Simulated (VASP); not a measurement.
Input of a VASP 6.6.1 run:

File INCAR:

```
PREC = Accurate
ENCUT = 600
EDIFF = 1E-6
ISMEAR = 0
SIGMA = 0.1
LREAL = F
LASPH = T
NELM = 100
ALGO = Normal
ISIF = 3
LWAVE = F
LCHARG = F
GGA = PS
IBRION = 2
NSW = 70
EDIFFG = -0.005
```

Contents of KPOINTS:

```
regular mesh
0
Gamma
  10 10 10
```

Contents of POSCAR:

```
MgO
1.0
    0.0000000000      2.1085000000      2.1085000000
    2.1085000000      0.0000000000      2.1085000000
    2.1085000000      2.1085000000      0.0000000000
Mg O
1 1
Direct
    0.0000000000      0.0000000000      0.0000000000
    0.5000000000      0.5000000000      0.5000000000
```

Potentials or basis: VASP PAW PBE potentials, release 64 (Mg, O).

Launch:

```sh
$ cat potpaw_PBE.64/Mg/POTCAR potpaw_PBE.64/O/POTCAR > POTCAR
$ mpirun -np 1 vasp_std > vasp.out
```

Task: What does it give for the space group after relaxing (to 0.1 Å)?

Result: Fm-3m (No. 225).

Task: What does it give for the relaxed volume?

Result: 9.31 Å³/atom.

Step by step:
```tsv
step	energy change (eV)	largest force (eV/Å)	pressure (GPa)	volume (Å³)
1	0.0000	0.0000	-1.05	18.75
2	-0.0003	0.0000	0.38	18.58
3	-0.0004	0.0000	0.00	18.63
```

Caveat: the PAW data sets were made with another functional, which shifts forces and pressure a little.

The PBEsol cell relaxation behind this (2 atoms in its input) took 14 s of wall time on one MPI rank of Intel Xeon Platinum 8375C (Ice Lake). The host was shared, so the time is rough.
